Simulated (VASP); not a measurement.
# Si48H20CO in VASP: further runs

Aim: see how the results for Si48H20CO move with the level of theory and the settings. Levels: revPBE+D3(BJ), PBE+D4, PBE+D3(BJ). Tasks: single point.

All numbers are computed with VASP 6.6.1; they aren't measurements. Logs are shortened: lines on timing, memory, paths and dates and some standing lists are left out, and cuts for length are marked.

### Step 1. The cell of the first run

The cell holds a slab with vacuum, 70 atoms: a = 10.862 Å, b = 10.862 Å, c = 23.428 Å, α = 90.00°, β = 90.00°, γ = 90.00°.

### Step 2. Single point, revPBE+D3(BJ)

Contents of INCAR:

```
SYSTEM = Si48H20CO
ALGO = Normal
EDIFF = 1E-6
ENCUT = 520
GGA = RE
GGA_COMPAT = .False.
ISIF = 2
ISMEAR = 0
IVDW = 12
LASPH = .True.
LCHARG = .True.
LELF = .True.
LREAL = Auto
LVHAR = .True.
LWAVE = .False.
NBANDS = 152
NELM = 120
NELMDL = -8
PREC = Accurate
SIGMA = 0.03
```

Contents of KPOINTS:

```
k-points
0
Gamma
  1 1 1
  0 0 0
```

Contents of POSCAR:

```
Si48H20CO
1.0
    7.6805938572      7.6805938572      0.0000000000
   -7.6805938572      7.6805938572      0.0000000000
    0.0000000000      0.0000000000     23.4276500000
Si H O C
48 20 1 1
Direct
    0.6840152400      0.3149178100      0.4107913000
    0.8152328300      0.6871980000      0.4088243800
    0.0415818400      0.9589506300      0.4435223200
    0.3134523900      0.1844124100      0.4089175500
    0.9603910600      0.5401769000      0.4379237700
    0.1946158400      0.8059790100      0.4180560300
    0.4585110700      0.0379956200      0.4384910600
    0.5372261900      0.4631507800      0.4388337600
    0.8738047400      0.3882606100      0.3771490500
    0.8917811500      0.8765455500      0.3790246600
    0.1239674100      0.1084630600      0.3788618000
    0.3884091500      0.3746745100      0.3764177200
    0.1118274300      0.6271956700      0.3760978400
    0.3727541400      0.8882162000      0.3755587000
    0.6104644300      0.1248623800      0.3776966300
    0.6254083300      0.6117265200      0.3761620900
   -0.0000567300      0.2483351200      0.3254035400
    0.0004978000      0.7504870200      0.3124044700
    0.2496124500     -0.0000742800      0.3121332400
    0.5005055600      0.2502440700      0.3117967700
    0.2494456600      0.5000293700      0.3243290000
    0.4999909300      0.7504721100      0.3240739200
    0.7513480500      0.0001605700      0.3255624300
    0.7499233400      0.4998841600      0.3115506300
    0.8731036500      0.1267383200      0.2650040800
    0.8770340700      0.6245608400      0.2564448700
    0.1231465200      0.8768942600      0.2560654400
    0.3758626900      0.1234098400      0.2564050000
    0.1260450000      0.3722493000      0.2650653700
    0.3731760300      0.6266267400      0.2645300200
    0.6278697500      0.8740292400      0.2650144900
    0.6239675600      0.3761936000      0.2557633200
    0.7515786400      0.2484249200      0.2022647200
    0.7489180200      0.7513708800      0.2024972500
   -0.0043788800      0.0042918700      0.2025850800
    0.2486791400      0.2511953400      0.2024925900
    0.0039020300      0.4960987100      0.2028814700
    0.2509751600      0.7489803300      0.2024247400
    0.5039349000     -0.0038591300      0.2028663200
    0.4959824800      0.5039434400      0.2025449800
    0.8750000000      0.3750000000      0.1455075500
    0.8750000000      0.8750000000      0.1455075500
    0.1250000000      0.1250000000      0.1455075500
    0.3750000000      0.3750000000      0.1455075500
    0.1250000000      0.6250000000      0.1455075500
    0.3750000000      0.8750000000      0.1455075500
    0.6250000000      0.1250000000      0.1455075500
    0.6250000000      0.6250000000      0.1455075500
    0.9516281900      0.2983718100      0.1067115100
    0.7983718100      0.4516281900      0.1067115100
    0.9516281900      0.7983718100      0.1067115100
    0.7983718100      0.9516281900      0.1067115100
    0.2016281900      0.0483718100      0.1067115100
    0.0483718100      0.2016281900      0.1067115100
    0.4516281900      0.2983718100      0.1067115100
    0.2983718100      0.4516281900      0.1067115100
    0.2016281900      0.5483718100      0.1067115100
    0.0483718100      0.7016281900      0.1067115100
    0.4516281900      0.7983718100      0.1067115100
    0.2983718100      0.9516281900      0.1067115100
    0.7016281900      0.0483718100      0.1067115100
    0.5483718100      0.2016281900      0.1067115100
    0.7016281900      0.5483718100      0.1067115100
    0.5483718100      0.7016281900      0.1067115100
    0.3264418200      0.6862658900      0.4838468700
    0.1296843100      0.6313331700      0.5256779100
    0.1214296800      0.7916652800      0.5444897700
    0.2404940200      0.6969200600      0.5753450500
    0.2640628500      0.7499276500      0.4906378300
    0.1828684300      0.7131906500      0.5377769600
```

Potentials or basis: VASP PAW PBE potentials, release 64 (Si, H, O, C).

Started as:

```bash
cat potpaw_PBE.64/Si/POTCAR potpaw_PBE.64/H/POTCAR potpaw_PBE.64/O/POTCAR potpaw_PBE.64/C/POTCAR > POTCAR
mpirun -np 1 vasp_gam > vasp.out
```

OUTCAR:

```text
SYSTEM = Si48H20CO
   EDIFF = 1E-6
   ENCUT = 520
   GGA = RE
   ISIF = 2
   ISMEAR = 0
   IVDW = 12
   LASPH = .True.
   LREAL = Auto
   NELM = 120
   NELMDL = -8
   PREC = Accurate
 IVDW          = 12

 ion  position               nearest neighbor table
   1  0.684  0.315  0.411-  15 2.35   9 2.35   8 2.36  20 3.14
   2  0.815  0.687  0.409-  10 2.33   5 2.35  16 2.35  18 3.10  24 3.14
   3  0.042  0.959  0.444-  10 2.39  11 2.39   6 2.42
   4  0.313  0.184  0.409-  11 2.33   7 2.34  12 2.35  19 3.10  20 3.13
   5  0.960  0.540  0.438-   2 2.35   9 2.37  13 2.39
   6  0.195  0.806  0.418-  69 1.96  14 2.35  13 2.36   3 2.42
   7  0.459  0.038  0.438-   4 2.34  15 2.38  14 2.38
   8  0.537  0.463  0.439-   1 2.36  12 2.38  16 2.38
   9  0.874  0.388  0.377-   1 2.35   5 2.37  24 2.38  17 2.38
  10  0.892  0.877  0.379-   2 2.33  23 2.39  18 2.39   3 2.39
  11  0.124  0.108  0.379-   4 2.33  17 2.39  19 2.39   3 2.39
  12  0.388  0.375  0.376-   4 2.35  20 2.37  21 2.37   8 2.38
  13  0.112  0.627  0.376-  18 2.34   6 2.36  21 2.37   5 2.39
  14  0.373  0.888  0.376-  19 2.34   6 2.35  22 2.37   7 2.38
  15  0.610  0.125  0.378-   1 2.35   7 2.38  20 2.38  23 2.38
  16  0.625  0.612  0.376-   2 2.35  24 2.37  22 2.37   8 2.38
  17  1.000  0.248  0.325-  25 2.38   9 2.38  29 2.38  11 2.39
  18  0.000  0.750  0.312-  26 2.32  27 2.32  13 2.34  10 2.39   2 3.10
  19  0.250  1.000  0.312-  28 2.32  27 2.32  14 2.34  11 2.39   4 3.10
  20  0.501  0.250  0.312-  32 2.32  28 2.33  12 2.37  15 2.38   4 3.13   1 3.14
  21  0.249  0.500  0.324-  13 2.37  12 2.37  29 2.38  30 2.38
  22  0.500  0.750  0.324-  14 2.37  16 2.37  31 2.38  30 2.38
  23  0.751  0.000  0.326-  25 2.38  15 2.38  31 2.38  10 2.39
  24  0.750  0.500  0.312-  32 2.32  26 2.33  16 2.37   9 2.38   2 3.14
  25  0.873  0.127  0.265-  17 2.38  33 2.38  23 2.38  35 2.38
  26  0.877  0.625  0.256-  18 2.32  24 2.33  37 2.33  34 2.33
  27  0.123  0.877  0.256-  19 2.32  18 2.32  35 2.32  38 2.33
  28  0.376  0.123  0.256-  19 2.32  20 2.33  39 2.33  36 2.33
  29  0.126  0.372  0.265-  21 2.38  36 2.38  17 2.38  37 2.39
  30  0.373  0.627  0.265-  38 2.38  22 2.38  21 2.38  40 2.38
[... 36 lines left out ...]
  67  0.121  0.792  0.544-  70 1.09
  68  0.240  0.697  0.575-  70 1.09
  69  0.264  0.750  0.491-  65 0.98  70 1.47   6 1.96
  70  0.183  0.713  0.538-  67 1.09  68 1.09  66 1.10  69 1.47

  LATTYP: Found a simple tetragonal cell.
 ALAT       =    10.8619999999
 C/A-ratio  =     2.1568449641

  Lattice vectors:

 A1 = (   7.6805938572,   7.6805938572,   0.0000000000)
 A2 = (  -7.6805938572,   7.6805938572,   0.0000000000)
 A3 = (   0.0000000000,   0.0000000000,  23.4276500000)

Analysis of symmetry for initial positions (statically):
=====================================================================
 Subroutine PRICEL returns:
 Original cell was already a primitive cell.

 Routine SETGRP: Setting up the symmetry group for a
 simple tetragonal supercell.

 Subroutine GETGRP returns: Found  1 space group operations
 (whereof  1 operations were pure point group operations)
 out of a pool of 16 trial point group operations.

The static configuration has the point symmetry C_1 .

Analysis of symmetry for dynamics (positions and initial velocities):
=====================================================================
 Subroutine PRICEL returns:
 Original cell was already a primitive cell.

 Routine SETGRP: Setting up the symmetry group for a
 simple tetragonal supercell.

 Subroutine GETGRP returns: Found  1 space group operations
 (whereof  1 operations were pure point group operations)
 out of a pool of 16 trial point group operations.

The dynamic configuration has the point symmetry C_1 .

 Subroutine INISYM returns: Found  1 space group operations
 (whereof  1 operations are pure point group operations),
[... 168 lines left out ...]

 Generating k-lattice:

  Cartesian coordinates                     Fractional coordinates (reciprocal lattice)
     0.065099133  0.065099133  0.000000000     1.000000000  0.000000000  0.000000000
    -0.065099133  0.065099133  0.000000000     0.000000000  1.000000000  0.000000000
     0.000000000  0.000000000  0.042684606     0.000000000  0.000000000  1.000000000

  Length of vectors
     0.092064077  0.092064077  0.042684606

  Shift w.r.t. Gamma in fractional coordinates (k-lattice)
     0.000000000  0.000000000  0.000000000

 Subroutine IBZKPT returns following result:
 ===========================================

 Found      1 irreducible k-points:

 Following reciprocal coordinates:
            Coordinates               Weight
  0.000000  0.000000  0.000000      1.000000
   k-points           NKPTS =      1   k-points in BZ     NKDIM =      1   number of bands    NBANDS=    152
   number of dos      NEDOS =    301   number of ions     NIONS =     70
   total plane-waves  NPLWV = ******
   dimension x,y,z NGX =    84 NGY =   84 NGZ =  180
   dimension x,y,z NGXF=   168 NGYF=  168 NGZF=  360
   ions per type =              48  20   1   1
   NGX,Y,Z   is equivalent  to a cutoff of  12.86, 12.86, 12.77 a.u.
   NGXF,Y,Z  is equivalent  to a cutoff of  25.71, 25.71, 25.55 a.u.
 SYSTEM =  Si48H20CO
   PREC   = accura    normal or accurate (medium, high low for compatibility)
   ISTART =      0    job   : 0-new  1-cont  2-samecut
   ICHARG =      2    charge: 1-file 2-atom 10-const
   ISPIN  =      1    spin polarized calculation?
   LNONCOLLINEAR =      F non collinear calculations
   LSORBIT =      F    spin-orbit coupling
   LASPH  =      T    aspherical Exc in radial PAW
   ENCUT  =  520.0 eV  38.22 Ry    6.18 a.u.  20.20 20.20 43.56*2*pi/ulx,y,z
   NELM   =    120;   NELMIN=  2; NELMDL= -8     # of ELM steps
   EDIFF  = 0.1E-05   stopping-criterion for ELM
   LREAL  =      T    real-space projection
   EDIFFG = 0.1E-04   stopping-criterion for IOM
   NSW    =      0    number of steps for IOM
   IBRION =     -1    ionic relax: 0-MD 1-quasi-New 2-CG
   NFREE  =      0    steps in history (QN), initial steepest desc. (CG)
   ISIF   =      2    stress and relaxation
   ISYM   =      2    0-nonsym 1-usesym 2-fastsym
   POTIM  = 0.5000    time-step for ionic-motion
   TEBEG  =    0.0;   TEEND  =   0.0 temperature during run
   PSTRESS=    0.0 pullay stress
   NELECT =     222.0000    total number of electrons
   NUPDOWN=      -1.0000    fix difference up-down
   EMIN   =  10.00;   EMAX   =-10.00  energy-range for DOS
   EFERMI =   0.00;   METHOD = LEGACY
   ISMEAR =     0;   SIGMA  =   0.03  broadening in eV -4-tet -1-fermi 0-gaus
   EFERMI_NEDOS =   21; number of points for ismear=-14 and -15
   IALGO  =     38    algorithm
   IMIX   =      4    mixing-type and parameters
     AMIX     =   0.40;   BMIX     =  1.00
     AMIX_MAG =   1.60;   BMIX_MAG =  1.00
  volume/ion in A,a.u.               =      39.49       266.47
  Fermi-wavevector in a.u.,A,eV,Ry     =   0.706333  1.334776  6.788039  0.498907
  Thomas-Fermi vector in A             =   1.792086
   LORBIT       =      0    0 simple, 1 ext, 2 COOP (PROOUT), +10 PAW based schemes
   GGA     = RE    functional components
   LHFCALC =     F    Hartree Fock is set to
   AEXX    =    0.0000 exact exchange contribution
   IVDW    =    12    specifies the selected vdW correction
   LEPSILON=     F    determine dielectric tensor
   LRPA    =     F    only Hartree local field effects (RPA)
 non-spin polarized calculation
 Gauss-broadening in eV      SIGMA  =   0.03
  energy-cutoff  :      520.00
  volume of cell :     2764.07
 maximum number of plane-waves:     37192
 NGX is ok and might be reduce to    84

 number of electron     221.9999998 magnetization

 Free energy of the ion-electron system (eV)
  ---------------------------------------------------
  ext. energy  EPLUGINS =         0.00000000
  ---------------------------------------------------
  free energy    TOTEN  =      -321.67512726 eV

  energy without entropy =     -321.67512726  energy(sigma->0) =     -321.67512726

 E-fermi :  -0.7588     XC(G=0):  -4.2069

 val. band max:       -0.9174890668   @ k =   0.0000   0.0000   0.0000
 cond. band min:      -0.4179466621   @ k =   0.0000   0.0000   0.0000
 fundamental gap:      0.4995424047
 Fermi energy:        -0.7587692504

 k-point     1 :       0.0000    0.0000    0.0000
  band No.  band energies     occupation
      1     -24.4057      2.00000
      2     -14.9442      2.00000
      3     -12.3381      2.00000
      4     -11.5934      2.00000
      5     -11.4816      2.00000
      6     -11.4785      2.00000
[... 115 lines left out ...]
    122       1.3263      0.00000
    123       1.3420      0.00000
 [bands above 123 left out]

------------------------ aborting loop because EDIFF is reached ----------------------------------------

 Edisp (eV)  -25.76590

 E6    (eV) :    -8.0902

 E8    (eV) :   -17.6757

  FORCE on cell =-STRESS in cart. coord.  units (eV):
  Direction    XX          YY          ZZ          XY          YZ          ZX
  --------------------------------------------------------------------------------------
  -------------------------------------------------------------------------------------
  Total      10.13388    -0.80194    -4.11628    -0.00193    -0.16390    -0.07643
  in kB       5.87406    -0.46484    -2.38598    -0.00112    -0.09501    -0.04430
  external pressure =        1.01 kB  Pullay stress =        0.00 kB

 VOLUME and BASIS-vectors are now :
 -----------------------------------------------------------------------------
  energy-cutoff  :      520.00
  volume of cell :     2764.07
      direct lattice vectors                 reciprocal lattice vectors
     7.680593857  7.680593857  0.000000000     0.065099133  0.065099133  0.000000000
    -7.680593857  7.680593857  0.000000000    -0.065099133  0.065099133  0.000000000
     0.000000000  0.000000000 23.427650000     0.000000000  0.000000000  0.042684606

 POSITION                                       TOTAL-FORCE (eV/Angst)
 -----------------------------------------------------------------------------------
      2.83489      7.67240      9.62387         0.125109      0.002426      0.070500
      0.98338     11.53956      9.57779        -0.139781     -0.010284      0.116685
     -7.04594      7.68468     10.39069         0.016380     -0.001472     -0.028943
      0.99110      3.82390      9.57998        -0.144704      0.007699      0.115302
      3.22749     11.52525     10.25952         0.070211      0.006739      0.004233
     -4.69563      7.68516      9.79407        -0.017819      0.001383     -0.101554
[... 62 lines left out ...]
     -3.73173      7.78805     11.49449         0.089241      0.124002     -0.131083
     -4.07319      6.88227     12.59885        -0.084259     -0.149209      0.155342
 -----------------------------------------------------------------------------------
    total drift:                                0.003488     -0.005571      0.026034

  FREE ENERGIE OF THE ION-ELECTRON SYSTEM (eV)
  ---------------------------------------------------
  free  energy   TOTEN  =      -347.4410308738 eV

  energy  without entropy=     -347.4410308738  energy(sigma->0) =     -347.44103087
```

Wall time 31 min (1 thread of Oxide Virtual Turin-like, shared host); peak memory 2 GiB.

Results:

```
Free energy                : -347.4410 eV
Largest force              : 0.325 eV/Å
Dispersion energy per atom : -0.368 eV
```

Forces in eV/Å, atoms in the order of the input:
```
Si   0.125  0.002  0.070
Si  -0.140 -0.010  0.117
Si   0.016 -0.001 -0.029
Si  -0.145  0.008  0.115
Si   0.070  0.007  0.004
Si  -0.018  0.001 -0.102
Si   0.075 -0.007  0.009
Si  -0.078  0.000  0.013
Si   0.044  0.014 -0.090
Si  -0.019  0.039 -0.079
Si  -0.021 -0.039 -0.082
Si  -0.048  0.026 -0.085
Si   0.022  0.043 -0.055
Si   0.021 -0.040 -0.066
Si   0.044 -0.013 -0.088
Si  -0.046 -0.027 -0.084
Si   0.000 -0.001 -0.023
Si   0.032  0.060 -0.091
Si   0.031 -0.057 -0.090
Si   0.006  0.010 -0.134
Si  -0.004  0.003 -0.015
Si  -0.004 -0.003 -0.015
Si   0.001  0.001 -0.025
Si   0.007 -0.013 -0.126
Si  -0.002  0.000  0.000
Si   0.003 -0.003  0.031
Si  -0.006  0.001  0.038
Si   0.002  0.004  0.031
Si   0.001  0.004  0.003
Si  -0.001  0.000  0.006
Si   0.003 -0.004  0.003
Si  -0.007 -0.002  0.032
Si  -0.005  0.000  0.050
Si   0.005 -0.001  0.048
Si   0.011  0.000  0.042
Si   0.005  0.003  0.048
Si  -0.008  0.001  0.046
Si  -0.004  0.000  0.048
Si  -0.009  0.000  0.046
Si   0.009  0.001  0.045
Si   0.311  0.019 -0.043
Si  -0.317 -0.002 -0.068
Si  -0.316  0.001 -0.055
Si  -0.320 -0.019 -0.054
Si   0.319 -0.021 -0.033
Si   0.316  0.019 -0.027
Si   0.312 -0.017 -0.049
Si  -0.316  0.018 -0.042
H   -0.308 -0.013  0.000
H    0.282  0.022  0.100
H   -0.284  0.034  0.099
H    0.310 -0.031 -0.006
H   -0.284 -0.034  0.100
H    0.310  0.031 -0.005
H   -0.282  0.021  0.099
H    0.317 -0.027  0.000
H   -0.316  0.030 -0.001
H    0.284 -0.037  0.098
H   -0.315 -0.030 -0.001
H    0.284  0.037  0.098
H   -0.308  0.016  0.000
H    0.282 -0.022  0.100
H   -0.282 -0.023  0.100
H    0.316  0.030  0.000
H    0.015  0.019 -0.019
H    0.005 -0.012 -0.011
H   -0.019  0.002 -0.002
H    0.025  0.010  0.034
O    0.089  0.124 -0.131
C   -0.084 -0.149  0.155
```

Caveat: the k points lie up to 0.58 Å⁻¹ apart; there is no dipole correction, which matters where the two faces differ; the PAW data sets were made with another functional, which shifts forces and pressure a little.

(Part 1 of 2 ends here.)
